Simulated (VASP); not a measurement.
## SiS2: single point with r2SCAN

System: SiS2, a slab with vacuum.

```
Si S
1.0
     3.46014    0.00000    0.00000
    -1.73007    2.99657    0.00000
     0.00000    0.00000   18.00000
Si S
1 2
Direct
  0.00000 0.00000 0.50000
  0.33333 0.66667 0.57057
  0.66667 0.33333 0.42943
```

| Property | Result |
| --- | --- |
| Program | VASP 6.6.1 |
| Task | single point |
| Functional | r2SCAN |
| Potentials or basis | VASP PAW PBE potentials, release 64 (Si, S) |
| Cutoff | 440 eV |
| k mesh | 6 × 6 × 1 |
| Occupations | fermi-dirac, width 0.05 eV |
| Spin | no spin polarisation |
| Dipole correction | no |
| Further INCAR settings | ALGO = Normal; EDIFF = 1e-06; NBANDS = 15 |

* Largest force: 0.008 eV/Å
* Band gap on the k mesh: 1.87 eV (least direct gap 2.30 eV)

Forces on the atoms (eV/Å):
```
Si   0.000  0.000  0.000
S    0.000  0.000 -0.008
S    0.000  0.000  0.008
```

Levels at points of the mesh, in eV from the valence-band top:
```
           k point  band 5  band 6  band 7  band 8  band 9  band 10  band 11  band 12
(0.00, 0.00, 0.00)   -0.63   -0.63   -0.63   -0.30    3.44     4.42     5.39     5.39
(0.50, 0.00, 0.00)   -3.07   -1.94   -0.52   -0.43    1.87     5.70     6.74     7.60
```

It took 83 s on 1 thread of Intel(R) Xeon(R) Processor (Emerald Rapids), on a shared host, peak memory 0.27 GiB.

Caveat: there is no dipole correction, which matters where the two faces differ; the PAW data sets were made with another functional, which shifts forces and pressure a little.
